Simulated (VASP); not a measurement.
Here is a VASP 6.6.1 calculation.

INCAR

```
PREC = Accurate
ENCUT = 600
EDIFF = 1E-8
ISMEAR = -1
SIGMA = 0.15
LREAL = False
LASPH = True
NELM = 100
ALGO = Normal
ISIF = 3
LWAVE = False
LCHARG = False
NBANDS = 15
IBRION = 6
NFREE = 2
POTIM = 0.015
NSW = 1
```

File KPOINTS:

```
regular mesh
0
Gamma
  12 12 12
```

The input POSCAR:

```
YSb
1.0
    0.0000000000      3.0298121484      3.0298121484
    3.0298121484      0.0000000000      3.0298121484
    3.0298121484      3.0298121484      0.0000000000
Y Sb
1 1
Direct
    0.5000000000      0.5000000000      0.5000000000
    0.0000000000      0.0000000000      0.0000000000
```

Potentials or basis: VASP PAW LDA potentials, release 64 (Y_sv, Sb).

The run is started by

```sh
$ cat potpaw_LDA.64/Y_sv/POTCAR potpaw_LDA.64/Sb/POTCAR > POTCAR
$ mpirun -np 1 vasp_std > vasp.out
```

Q: Predict the elastic constants C11, C12, C44.

A: 176, 17, 23 GPa.

Q: What does it give for the Voigt bulk modulus?

A: 70 GPa.

Q: What does it give for the highest phonon frequency at Γ?

A: 175 cm⁻¹.

Clamped-ion elastic tensor (GPa):
```
176  17  17   0   0   0
 17 176  17   0   0   0
 17  17 176   0   0   0
  0   0   0  23   0   0
  0   0   0   0  23   0
  0   0   0   0   0  23
```

The LDA elastic-constant run behind this (2 atoms in its input) took 82 min on one MPI rank of Intel Xeon 8259CL. The host was shared, so the time is rough.
